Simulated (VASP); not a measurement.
A run of VASP 6.6.1:

INCAR

```
SYSTEM = HfB
  PREC = Accurate
  ENCUT = 520
  EDIFF = 1E-6
  ISMEAR = 1
  SIGMA = 0.1
  LREAL = .False.
  LASPH = .True.
  NELM = 60
  ALGO = Normal
  ISIF = 2
  LWAVE = .False.
  LCHARG = .False.
  GGA = PE
  NBANDS = 14
```

File KPOINTS:

```
Automatic mesh
0
Gamma
  6 6 6
  0 0 0
```

Contents of POSCAR:

```
HfB
1.0
    0.0000000000      2.3100000000      2.3100000000
    2.3100000000      0.0000000000      2.3100000000
    2.3100000000      2.3100000000      0.0000000000
Hf B
1 1
Direct
    0.5000000000      0.5000000000      0.5150000000
    0.0000000000      0.0000000000      0.0000000000
```

Potentials or basis: VASP PAW PBE potentials, release 64 (Hf_pv, B).

Command:

```console
$ cat potpaw_PBE.64/Hf_pv/POTCAR potpaw_PBE.64/B/POTCAR > POTCAR
$ mpirun -np 1 vasp_std > vasp.out
```

Hardware: 1 thread of Intel(R) Xeon(R) Platinum 8488C (Sapphire Rapids), on a shared host.

Task: How long does it take, and how much memory?

Result: Wall time 6.6 s on 1 thread of Intel(R) Xeon(R) Platinum 8488C (Sapphire Rapids), on a shared host, peak memory 0.15 GiB. Counts: scf iterations 12, k points 46.
